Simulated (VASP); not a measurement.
Here is a VASP 6.6.1 calculation.

POSCAR

```
Rb
1.0
    2.0254814187      2.0254814187      2.0254814187
   -2.0254814187      2.0254814187      2.0254814187
   -2.0254814187     -2.0254814187      2.0254814187
Rb
1
Direct
    0.0000000000      0.0000000000      0.0000000000
```

Contents of INCAR.step1:

```
SYSTEM = Rb
PREC     = Accurate       ! precision mode
ENCUT    = 520            ! plane-wave cutoff, eV
ISMEAR   = 1              ! smearing method
SIGMA    = 0.1            ! smearing width, eV
LREAL    = .False.        ! projectors in reciprocal space
LASPH    = .True.         ! aspherical terms in the spheres
NELM     = 100            ! most SCF steps
NBANDS   = 10             ! bands
GGA      = PE             ! functional
ALGO     = Normal         ! electronic algorithm
EDIFF    = 1E-4           ! SCF threshold, eV
LWAVE    = .True.         ! write WAVECAR
LCHARG   = .False.        ! write CHGCAR
```

File INCAR.step2:

```
SYSTEM = Rb
PREC     = Accurate       ! precision mode
ENCUT    = 520            ! plane-wave cutoff, eV
EDIFF    = 1E-7           ! SCF threshold, eV
ISMEAR   = 1              ! smearing method
SIGMA    = 0.1            ! smearing width, eV
LREAL    = .False.        ! projectors in reciprocal space
LASPH    = .True.         ! aspherical terms in the spheres
NELM     = 100            ! most SCF steps
ALGO     = Normal         ! electronic algorithm
ISIF     = 2              ! what is computed and relaxed
LWAVE    = .False.        ! write WAVECAR
LCHARG   = .True.         ! write CHGCAR
METAGGA  = R2SCAN         ! meta-GGA
LMIXTAU  = .True.       
LELF     = .True.         ! ELF
LVHAR    = .True.       
NBANDS   = 10             ! bands
ISTART   = 1
```

KPOINTS

```
Automatic mesh
0
Gamma
  7 7 7
  0 0 0
```

Potentials or basis: VASP PAW PBE potentials, release 64 (Rb_sv).

Launch:

```sh
$ cat potpaw_PBE.64/Rb_sv/POTCAR > POTCAR
$ cp INCAR.step1 INCAR
$ mpirun -np 1 vasp_std > vasp.out
$ cp INCAR.step2 INCAR
$ mpirun -np 1 vasp_std > vasp.out
```

Q: Estimate the band gap on the k mesh.

A: Zero (an odd number of electrons rules out a gap without spin polarisation).

Q: Estimate the pressure.

A: 15.1 GPa.

Caveat: the cell stands under pressure; the PAW data sets were made with another functional, which shifts forces and pressure a little.

The r2SCAN single point behind this needed 45 s on one MPI rank of AMD EPYC 7R43 (Zen 3). The host was shared with other jobs.
